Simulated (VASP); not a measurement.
# Sn2Te (P-3m1) in VASP: a series of runs

Sn2Te is run at these levels: PBE; tasks: single point, relaxation of cell and atoms.

All numbers are computed with VASP 6.6.1; they aren't measurements. Logs are shortened: lines on timing, memory, paths and dates and some standing lists are left out, and cuts for length are marked.

## 1. The cell of the first run

The structure is trigonal, space group P-3m1 (No. 164). The conventional cell has a = 5.312 Å, b = 5.312 Å, c = 9.026 Å, α = 90.00°, β = 90.00°, γ = 120.00°. Sn (site symmetry 3m) has 1 Te at 2.90 Å and 3 Sn at 3.07 Å within 3.8 Å. Sn (site symmetry 3m) has 3 Te at 3.07 Å and 1 Sn at 3.08 Å within 4.0 Å. Te (site symmetry 3m) has 4 Sn at 2.90 to 3.07 Å within 3.8 Å.

## 2. Single point, PBE

INCAR

```
SYSTEM = Sn2Te
ALGO = Normal ; EDIFF = 1E-7
ENCUT = 520 ; GGA = PE
ISIF = 2 ; ISMEAR = 0
LASPH = .True. ; LCHARG = .False.
LREAL = .False. ; LWAVE = .False.
NBANDS = 43 ; NELM = 60
PREC = Accurate ; SIGMA = 0.2
```

KPOINTS

```
k-points
0
Gamma
  4 4 2
  0 0 0
```

POSCAR

```
Sn2Te
1.0
    5.3124807598      0.0000000000      0.0000000000
   -2.6562403799      4.6007432951      0.0000000000
    0.0000000000      0.0000000000      9.0260099198
Sn Te
4 2
Direct
    0.6666666667      0.3333333333      0.5116458404
    0.3333333333      0.6666666667      0.4883541596
    0.0000000000      0.0000000000      0.1706928700
    0.0000000000      0.0000000000      0.8293071300
    0.6666666667      0.3333333333      0.8326299786
    0.3333333333      0.6666666667      0.1673700214
```

Potentials or basis: VASP PAW PBE potentials, release 64 (Sn_d, Te).

Run with:

```
$ cat potpaw_PBE.64/Sn_d/POTCAR potpaw_PBE.64/Te/POTCAR > POTCAR
$ mpirun -np 1 vasp_std > vasp.out
```

OUTCAR:

```text
SYSTEM = Sn2Te
   EDIFF = 1E-7
   ENCUT = 520
   GGA = PE
   ISIF = 2
   ISMEAR = 0
   LASPH = .True.
   LREAL = .False.
   NELM = 60
   PREC = Accurate

 ion  position               nearest neighbor table
   1  0.667  0.333  0.512-   5 2.90   2 3.07   2 3.07   2 3.07
   2  0.333  0.667  0.488-   6 2.90   1 3.07   1 3.07   1 3.07
   3  0.000  0.000  0.171-   6 3.07   6 3.07   6 3.07   4 3.08
   4  0.000  0.000  0.829-   5 3.07   5 3.07   5 3.07   3 3.08
   5  0.667  0.333  0.833-   1 2.90   4 3.07   4 3.07   4 3.07
   6  0.333  0.667  0.167-   2 2.90   3 3.07   3 3.07   3 3.07

  LATTYP: Found a hexagonal cell.
 ALAT       =     5.3124807598
 C/A-ratio  =     1.6990197853

  Lattice vectors:

 A1 = (   5.3124807598,   0.0000000000,   0.0000000000)
 A2 = (  -2.6562403799,   4.6007432951,   0.0000000000)
 A3 = (   0.0000000000,   0.0000000000,   9.0260099198)

Analysis of symmetry for initial positions (statically):
=====================================================================
 Subroutine PRICEL returns:
 Original cell was already a primitive cell.

 Routine SETGRP: Setting up the symmetry group for a
 hexagonal supercell.

 Subroutine GETGRP returns: Found 12 space group operations
 (whereof 12 operations were pure point group operations)
 out of a pool of 24 trial point group operations.

The static configuration has the point symmetry D_3d.

Analysis of symmetry for dynamics (positions and initial velocities):
=====================================================================
 Subroutine PRICEL returns:
 Original cell was already a primitive cell.

 Routine SETGRP: Setting up the symmetry group for a
 hexagonal supercell.

 Subroutine GETGRP returns: Found 12 space group operations
 (whereof 12 operations were pure point group operations)
 out of a pool of 24 trial point group operations.

The dynamic configuration has the point symmetry D_3d.

 Subroutine INISYM returns: Found 12 space group operations
 (whereof 12 operations are pure point group operations),
 and found     1 'primitive' translations

----------------------------------------------------------------------------------------

                                     Primitive cell

  volume of cell :     220.6080

  direct lattice vectors                    reciprocal lattice vectors
     5.312480760  0.000000000  0.000000000     0.188235976  0.108678091  0.000000000
[... 78 lines left out ...]
   LREAL  =      F    real-space projection
   EDIFFG = 0.1E-05   stopping-criterion for IOM
   NSW    =      0    number of steps for IOM
   IBRION =     -1    ionic relax: 0-MD 1-quasi-New 2-CG
   NFREE  =      0    steps in history (QN), initial steepest desc. (CG)
   ISIF   =      2    stress and relaxation
   ISYM   =      2    0-nonsym 1-usesym 2-fastsym
   POTIM  = 0.5000    time-step for ionic-motion
   TEBEG  =    0.0;   TEEND  =   0.0 temperature during run
   PSTRESS=    0.0 pullay stress
   NELECT =      68.0000    total number of electrons
   NUPDOWN=      -1.0000    fix difference up-down
   EMIN   =  10.00;   EMAX   =-10.00  energy-range for DOS
   EFERMI =   0.00;   METHOD = LEGACY
   ISMEAR =     0;   SIGMA  =   0.20  broadening in eV -4-tet -1-fermi 0-gaus
   EFERMI_NEDOS =   21; number of points for ismear=-14 and -15
   IALGO  =     38    algorithm
   IMIX   =      4    mixing-type and parameters
     AMIX     =   0.40;   BMIX     =  1.00
     AMIX_MAG =   1.60;   BMIX_MAG =  1.00
  volume/ion in A,a.u.               =      36.77       248.12
  Fermi-wavevector in a.u.,A,eV,Ry     =   1.105870  2.089791 16.639224  1.222948
  Thomas-Fermi vector in A             =   2.242363
   LORBIT       =      0    0 simple, 1 ext, 2 COOP (PROOUT), +10 PAW based schemes
   GGA     = PE    functional components
   LHFCALC =     F    Hartree Fock is set to
   AEXX    =    0.0000 exact exchange contribution
   IVDW    =     0    specifies the selected vdW correction
   LEPSILON=     F    determine dielectric tensor
   LRPA    =     F    only Hartree local field effects (RPA)
 non-spin polarized calculation
 Gauss-broadening in eV      SIGMA  =   0.20
  energy-cutoff  :      520.00
  volume of cell :      220.61
 maximum number of plane-waves:      5972
 NGX is ok and might be reduce to    40
   NGX = 19   NGY = 19   NGZ = 33

 number of electron      68.0000001 magnetization

 Free energy of the ion-electron system (eV)
  ---------------------------------------------------
  ext. energy  EPLUGINS =         0.00000000
  ---------------------------------------------------
  free energy    TOTEN  =       -21.76207392 eV

  energy without entropy =      -21.71956354  energy(sigma->0) =      -21.74081873

 E-fermi :   4.9092     XC(G=0):  -8.6916

 val. band max:        4.8972730838   @ k =   0.5000  -0.0000   0.5000
 cond. band min:       4.9747784570   @ k =   0.0000   0.0000   0.0000
 fundamental gap:      0.0775053732
 Fermi energy:         4.9092251221

 k-point     1 :       0.0000    0.0000    0.0000
  band No.  band energies     occupation
      1     -16.5925      2.00000
      2     -16.5266      2.00000
      3     -16.5266      2.00000
      4     -16.5082      2.00000
      5     -16.5082      2.00000
      6     -16.4841      2.00000
[... 357 lines left out ...]
     42       9.3776      0.00000
     43       9.5125      0.00000

------------------------ aborting loop because EDIFF is reached ----------------------------------------

  FORCE on cell =-STRESS in cart. coord.  units (eV):
  Direction    XX          YY          ZZ          XY          YZ          ZX
  --------------------------------------------------------------------------------------
  -------------------------------------------------------------------------------------
  Total        0.1618344      0.1618344     -0.0479239      0.0000000      0.0000000      0.0000000
  in kB        1.1753308      1.1753308     -0.3480496      0.0000000      0.0000000      0.0000000
  external PRESSURE =       0.6675374 kB  Pullay stress =       0.0000000 kB

 VOLUME and BASIS-vectors are now :
 -----------------------------------------------------------------------------
  energy-cutoff  :      520.00
  volume of cell :      220.61
      direct lattice vectors                 reciprocal lattice vectors
     5.312480760  0.000000000  0.000000000     0.188235976  0.108678091  0.000000000
    -2.656240380  4.600743295  0.000000000     0.000000000  0.217356183  0.000000000
     0.000000000  0.000000000  9.026009920     0.000000000  0.000000000  0.110790926

 POSITION                                       TOTAL-FORCE (eV/Angst)
 -----------------------------------------------------------------------------------
      2.65624      1.53358      4.61812         0.000000     -0.000000      0.050034
     -0.00000      3.06716      4.40789        -0.000000      0.000000     -0.050034
      0.00000      0.00000      1.54068        -0.000000     -0.000000      0.007710
      0.00000      0.00000      7.48533         0.000000      0.000000     -0.007710
      2.65624      1.53358      7.51533        -0.000000      0.000000      0.018457
     -0.00000      3.06716      1.51068        -0.000000     -0.000000     -0.018457
 -----------------------------------------------------------------------------------
    total drift:                               -0.000000     -0.000000      0.000000

  FREE ENERGIE OF THE ION-ELECTRON SYSTEM (eV)
  ---------------------------------------------------
  free  energy   TOTEN  =       -21.7620739152 eV

  energy  without entropy=      -21.7195635409  energy(sigma->0) =      -21.74081873
```

Wall time 38 s (1 thread of Intel Xeon 6975P-C (Granite Rapids), shared host); peak memory 0.34 GiB.

Results:

```
Free energy            : -21.7621 eV
Pressure               : 0.1 GPa
Largest force          : 0.050 eV/Å
Band gap on the k mesh : 0.10 eV (least direct gap 0.33 eV)
```

Forces in eV/Å, atoms in the order of the input:
```
Sn   0.000  0.000  0.050
Sn   0.000  0.000 -0.050
Sn   0.000  0.000  0.008
Sn   0.000  0.000 -0.008
Te   0.000  0.000  0.018
Te   0.000  0.000 -0.018
```

Stress tensor (GPa, compression positive):
```
 0.12  0.00  0.00
 0.00  0.12  0.00
 0.00  0.00 -0.03
```

Levels at points of the mesh, in eV from the valence-band top:
```csv
k point,band 32,band 33,band 34,band 35,band 36,band 37
"(0.00, 0.00, 0.00)",-1.94,-0.72,-0.72,0.18,1.35,1.35
"(0.50, 0.00, 0.00)",-1.38,-0.82,-0.65,1.30,1.89,2.56
"(0.00, 0.00, 0.50)",-1.27,-0.86,-0.86,0.91,1.32,1.32
"(0.50, 0.00, 0.50)",-1.33,-1.12,-0.23,0.10,2.24,2.44
```

Caveat: spin-orbit coupling is left out, which moves the levels of the heavy elements. A k mesh can miss the band edges.

## 3. Single point, PBE

INCAR

```
  PREC = Accurate
  ENCUT = 520
  EDIFF = 1E-6
  ISMEAR = 0
  SIGMA = 0.2
  LREAL = F
  LASPH = T
  NELM = 80
  ALGO = Normal
  ISIF = 2
  LWAVE = F
  LCHARG = F
  GGA = PE
  NBANDS = 61
```

KPOINTS

```
Automatic mesh
0
Gamma
  4 4 1
```

POSCAR

```
Sn2Te
1.0
    4.5327319304      0.0000000000      0.0000000000
   -2.2663659652      3.9254610002      0.0000000000
    0.0000000000      0.0000000000     16.2504652790
Sn Te
6 3
Direct
    0.3333333333      0.6666666667      0.4564621366
    0.6666666667      0.3333333333      0.5435378634
    0.0000000000      0.0000000000      0.3425628345
    0.0000000000      0.0000000000      0.6574371655
    0.6666666667      0.3333333333      0.8857746285
    0.3333333333      0.6666666667      0.1142253715
    0.3333333333      0.6666666667      0.7692722860
    0.6666666667      0.3333333333      0.2307277140
    0.0000000000      0.0000000000      0.0000000000
```

Potentials or basis: VASP PAW PBE potentials, release 64 (Sn_d, Te).

Run with:

```
$ cat potpaw_PBE.64/Sn_d/POTCAR potpaw_PBE.64/Te/POTCAR > POTCAR
$ mpirun -np 1 vasp_std > vasp.out
```

Run time: 44 s. Hardware: 1 thread of Intel Xeon 6975P-C (Granite Rapids), shared host; peak memory 0.4 GiB.

Results (log left out):

```
Free energy            : -33.5822 eV
Pressure               : -0.1 GPa
Largest force          : 0.049 eV/Å
Band gap on the k mesh : zero (bands 51 and 52 overlap by 0.23 eV)
```

Forces in eV/Å, atoms in the order of the input:
```
Sn   0.000  0.000  0.049
Sn   0.000  0.000 -0.049
Sn   0.000  0.000 -0.024
Sn   0.000  0.000  0.024
Sn   0.000  0.000  0.004
Sn   0.000  0.000 -0.004
Te   0.000  0.000  0.011
Te   0.000  0.000 -0.011
Te   0.000  0.000  0.000
```

Levels at points of the mesh, in eV from the Fermi level:
```tsv
k point	band 49	band 50	band 51	band 52	band 53	band 54
(0.00, 0.00, 0.00)	-0.21	-0.12	0.24	0.49	0.49	0.69
(0.50, 0.00, 0.00)	-1.68	-1.43	-0.39	0.02	0.12	1.32
```

Caveat: the k points lie up to 0.40 Å⁻¹ apart; semilocal functionals underestimate gaps, and a narrow one can read as zero; spin-orbit coupling is left out, which moves the levels of the heavy elements.

## 4. Relaxation of cell and atoms, PBE

INCAR

```
  ALGO = Normal
  EDIFF = 1E-7
  EDIFFG = -0.08
  ENCUT = 600
  GGA = PE
  IBRION = 2
  ISIF = 3
  ISMEAR = 0
  LASPH = T
  LCHARG = F
  LREAL = F
  LWAVE = F
  NELM = 100
  NSW = 36
  PREC = Accurate
  SIGMA = 0.2
```

KPOINTS

```
k-points
0
Gamma
  5 5 4
```

POSCAR

```
Sn2Te
1.0
    4.4000000000      0.0000000000      0.0000000000
   -2.2000000000      3.8105117800      0.0000000000
    0.0000000000      0.0000000000      5.1500000000
Sn Te
2 1
Direct
    0.3333333300      0.6666666700      0.3400000000
    0.6666666700      0.3333333300      0.6600000000
    0.0000000000      0.0000000000      0.0000000000
```

Run with:

```
$ cat potpaw_PBE.64/Sn_d/POTCAR potpaw_PBE.64/Te/POTCAR > POTCAR
$ mpirun -np 1 vasp_std > vasp.out
```

Wall time 56 s (1 thread of Intel Xeon 6975P-C (Granite Rapids), shared host); peak memory 0.25 GiB.

Results (log left out):

```
Free energy                           : -10.9427 eV
Relaxed volume                        : 30.84 Å³/atom
Relaxed cell                          : a = 4.478 Å, b = 4.478 Å, c = 5.329 Å, α = 90.00°, β = 90.00°, γ = 120.00°
Space group after relaxing (to 0.1 Å) : P-3m1 (No. 164)
Energy gained by relaxing             : 30.7 meV/atom
Ionic steps                           : 5
Pressure after relaxing               : 0.0 GPa
Largest force after relaxing          : 0.018 eV/Å
Band gap on the k mesh                : zero (bands 17 and 18 overlap by 1.72 eV)
```

Forces in eV/Å, atoms in the order of the input:
```
Sn   0.000  0.000  0.018
Sn   0.000  0.000 -0.018
Te   0.000  0.000  0.000
```

Step by step:
| step | energy change (eV) | largest force (eV/Å) | pressure (GPa) | volume (Å³) |
| --- | --- | --- | --- | --- |
| 1 | 0.0000 | 0.4478 | 3.51 | 86.35 |
| 2 | -0.0764 | 0.2536 | -0.76 | 94.46 |
| 3 | -0.0785 | 0.2791 | -0.24 | 93.20 |
| 4 | -0.0860 | 0.1937 | -0.15 | 92.97 |
| 5 | -0.0922 | 0.0185 | 0.04 | 92.53 |

Final structure:
```
CELL_PARAMETERS angstrom
4.47764 0.00000 0.00000
-2.23882 3.87775 0.00000
0.00000 0.00000 5.32925
ATOMIC_POSITIONS crystal
Sn 0.33333 0.66667 0.35121
Sn 0.66667 0.33333 0.64879
Te 0.00000 0.00000 0.00000
```

Levels at points of the mesh, in eV from the Fermi level:
```tsv
k point	band 15	band 16	band 17	band 18	band 19	band 20
(0.00, 0.00, 0.00)	-1.93	-0.13	-0.13	0.02	0.39	3.45
(0.00, 0.00, 0.50)	-1.87	-1.49	0.75	0.75	1.78	1.90
```

Caveat: spin-orbit coupling is left out, which moves the levels of the heavy elements.

## 5. Summary

```csv
task,cell,k mesh,cutoff (eV),gap on the mesh (eV),pressure (GPa),largest force (eV/Å)
single point,"a = 5.312, b = 5.312, c = 9.026 Å, angles 90.0, 90.0, 120.0°, 6 atoms, atomic positions A",4 × 4 × 2,520,0.10,0.1,0.05
single point,"a = 4.533, b = 4.533, c = 16.250 Å, angles 90.0, 90.0, 120.0°, 9 atoms, atomic positions B",4 × 4 × 1,520,none,-0.1,0.05
relaxation of cell and atoms,"relaxed from a = 4.400, b = 4.400, c = 5.150 Å, angles 90.0, 90.0, 120.0°, 3 atoms, atomic positions C",5 × 5 × 4,600,none,0.0,0.02
```

Alike in all rows: level PBE; potentials or basis VASP PAW PBE potentials, release 64 (Sn_d, Te); no spin polarisation; smearing gaussian 0.2 eV.

Caveats: some runs use coarse meshes; spin-orbit coupling is left out, which moves the levels of the heavy elements; semilocal functionals underestimate gaps, and a narrow one can read as zero (at least some runs).

Total energies depend on the potentials used, so only differences within one code and one set of settings carry meaning.

The gap in the log of VASP goes by the Fermi energy; the results here count the filled bands.